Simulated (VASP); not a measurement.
Set up this calculation in VASP 6.6.1, as the native input.

```
Task                   : single point
Functional             : PBE
Potentials or basis    : VASP PAW PBE potentials, release 64 (Ca_sv, F)
Cutoff                 : 520 eV
k mesh                 : 9 × 9 × 6
Occupations            : gaussian, width 0.02 eV
Spin                   : no spin polarisation
Dipole correction      : no
Further INCAR settings : ALGO = Normal; EDIFF = 1e-06; NBANDS = 19
```

The structure of CaF2 lies in POSCAR:

```
CaF2
1.0
    3.6089668167      0.0000000000      0.0000000000
   -1.8044834084      3.1254569446      0.0000000000
    0.0000000000      0.0000000000      5.0788999116
Ca F
1 2
Direct
    0.0000000000      0.0000000000      0.0000000000
    0.3333333333      0.6666666667      0.1885568236
    0.6666666667      0.3333333333      0.8114431764
```

One way to write it, as run:

INCAR

```
SYSTEM = CaF2
PREC     = Accurate       ! precision mode
ENCUT    = 520            ! plane-wave cutoff, eV
EDIFF    = 1E-6           ! SCF threshold, eV
ISMEAR   = 0              ! smearing method
SIGMA    = 0.02           ! smearing width, eV
LREAL    = .FALSE.        ! projectors in reciprocal space
LASPH    = .TRUE.         ! aspherical terms in the spheres
NELM     = 100            ! most SCF steps
ALGO     = Normal         ! electronic algorithm
ISIF     = 2              ! what is computed and relaxed
LWAVE    = .FALSE.        ! write WAVECAR
LCHARG   = .FALSE.        ! write CHGCAR
GGA      = PE             ! functional
NBANDS   = 19             ! bands
```

KPOINTS

```
Automatic mesh
0
G
  9 9 6
  0 0 0
```

Potentials or basis: VASP PAW PBE potentials, release 64 (Ca_sv, F).

The run is started by

```bash
$ cat potpaw_PBE.64/Ca_sv/POTCAR potpaw_PBE.64/F/POTCAR > POTCAR
$ mpirun -np 1 vasp_std > vasp.out
```

It gave:

* Pressure: 0.3 GPa
* Largest force: 0.037 eV/Å
* Band gap on the k mesh: 6.56 eV, indirect (least direct gap 6.60 eV)

It took 60 s on 1 thread of Intel(R) Xeon(R) Platinum 8259CL CPU @ 2.50GHz (Skylake/Cascade Lake) (shared host), peak memory 0.21 GiB.
